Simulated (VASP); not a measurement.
## ZrS: single point with PBEsol

Crystal: ZrS.

```
CELL_PARAMETERS angstrom
5.16615 0.00000 0.00000
0.00000 2.58308 -2.58308
0.00000 9.87055 9.87055
ATOMIC_POSITIONS crystal
Zr 0.00000 0.00000 0.19626
Zr 0.50000 0.50000 0.32711
Zr 0.00000 0.00000 0.45795
Zr 0.50000 0.50000 0.58880
Zr 0.00000 0.00000 0.71965
Zr 0.50000 0.50000 0.06541
S 0.50000 0.00000 0.19626
S 0.00000 0.50000 0.32711
S 0.50000 0.00000 0.45795
S 0.00000 0.50000 0.58880
S 0.50000 0.00000 0.71965
S 0.00000 0.50000 0.06541
```

This cell differs from its parent crystal: the distance across one plane changed.

```
Program                : VASP 6.6.1
Task                   : single point
Functional             : PBEsol
Potentials or basis    : VASP PAW PBE potentials, release 64 (Zr_sv, S)
Cutoff                 : 520 eV
k mesh                 : 12 × 16 × 6
Occupations            : gaussian, width 0.15 eV
Spin                   : no spin polarisation
Dipole correction      : no
Further INCAR settings : ALGO = Normal; EDIFF = 1e-06; NBANDS = 66
```

```json
{
  "Pressure": "-3.5 GPa",
  "Largest force": "1.849 eV/Å",
  "Band gap on the k mesh": "zero (bands 54 and 55 overlap by 1.26 eV)"
}
```

Forces in eV/Å, atoms in the order of the input:
```
Zr   0.000 -0.061 -0.061
Zr   0.000  0.041  0.041
Zr   0.000 -0.041 -0.041
Zr   0.000  0.061  0.061
Zr   0.000 -1.307 -1.307
Zr   0.000  1.307  1.307
S    0.000 -0.668 -0.668
S    0.000  0.140  0.140
S    0.000 -0.140 -0.140
S    0.000  0.668  0.668
S    0.000  0.828  0.828
S    0.000 -0.828 -0.828
```

Stress tensor (GPa, compression positive):
```
-4.81  0.00  0.00
 0.00 -2.81  0.23
 0.00  0.23 -2.81
```

Levels at points of the mesh, in eV from the Fermi level:
| k point | band 52 | band 53 | band 54 | band 55 | band 56 | band 57 |
| --- | --- | --- | --- | --- | --- | --- |
| (0.00, 0.00, 0.00) | -1.09 | -0.95 | -0.68 | -0.60 | -0.42 | 0.05 |
| (0.50, 0.00, 0.00) | -0.61 | 0.11 | 0.11 | 0.41 | 0.41 | 1.02 |
| (0.00, 0.50, 0.00) | -1.63 | -0.23 | -0.23 | 0.30 | 0.30 | 0.86 |
| (0.50, 0.50, 0.00) | 0.26 | 0.42 | 0.42 | 0.91 | 0.91 | 0.95 |
| (0.00, 0.00, 0.50) | -1.05 | -0.70 | -0.60 | -0.52 | -0.40 | -0.26 |
| (0.50, 0.00, 0.50) | -0.61 | 0.19 | 0.19 | 0.42 | 0.42 | 0.92 |
| (0.00, 0.50, 0.50) | -1.61 | -0.27 | -0.27 | 0.22 | 0.22 | 1.01 |
| (0.50, 0.50, 0.50) | 0.27 | 0.37 | 0.37 | 0.94 | 0.94 | 0.97 |

It took 34 min on 4 MPI ranks on Intel(R) Xeon(R) Platinum 8259CL CPU @ 2.50GHz (Skylake/Cascade Lake), on a shared host, peak memory 2.5 GiB a rank.

Caveat: the cell differs from its parent crystal (the distance across one plane changed); the cell stands under tension; the PAW data sets were made with another functional, which shifts forces and pressure a little.
